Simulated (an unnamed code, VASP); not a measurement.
## One calculation of ZnO, two programs

```
CELL_PARAMETERS angstrom
0.00000 2.11972 2.11972
2.11972 0.00000 2.11972
2.11972 2.11972 0.00000
ATOMIC_POSITIONS crystal
Zn 0.00000 0.00000 0.00000
O 0.50000 0.50000 0.50000
```

Alike in both runs: task single point; functional PBEsol; k mesh 14 × 14 × 14; occupations gaussian, width 0.05 eV; no spin polarisation.

```csv
,VASP,unnamed code
version,VASP 6.6.1,unnamed code
potentials or method,"VASP PAW PBE potentials, release 64 (Zn, O), cutoff 600 eV","scalar-relativistic, plane waves, PAW"
valence electrons in the cell,18,18
```

The unnamed code gave:

| Property | Result |
| --- | --- |
| gap on the k mesh at the Fermi level (eV) | 0.96 |
| least direct gap on the mesh (eV) | 2.46 |
| pressure (GPa) | 3.5 |

Task: What did VASP give for the same quantities?

Result: gap on the k mesh at the Fermi level (eV): 0.93; least direct gap on the mesh (eV): 2.43; pressure (GPa): 4.6.

VASP's potentials were made for PBE, not for PBEsol.

How long it took:

|  | VASP | unnamed code |
| --- | --- | --- |
| wall time | not given | 3.9 s |
| run on | 1 core | 1 thread |
| processor | Intel Xeon Platinum 8488C (Sapphire Rapids) | not recorded |
| launch command | `mpirun -np 1 vasp_std > vasp.out` | `dft run input.yaml --threads 1 --pin off --max-ram 1331MiB --backend cpu --events-out ev --progress --plain --runs-dir out` |

Each run was timed once on a host shared with other jobs, which can slow it. A run may also have computed things that aren't shown. The unnamed code was a development build. These times show the scale of the cost.
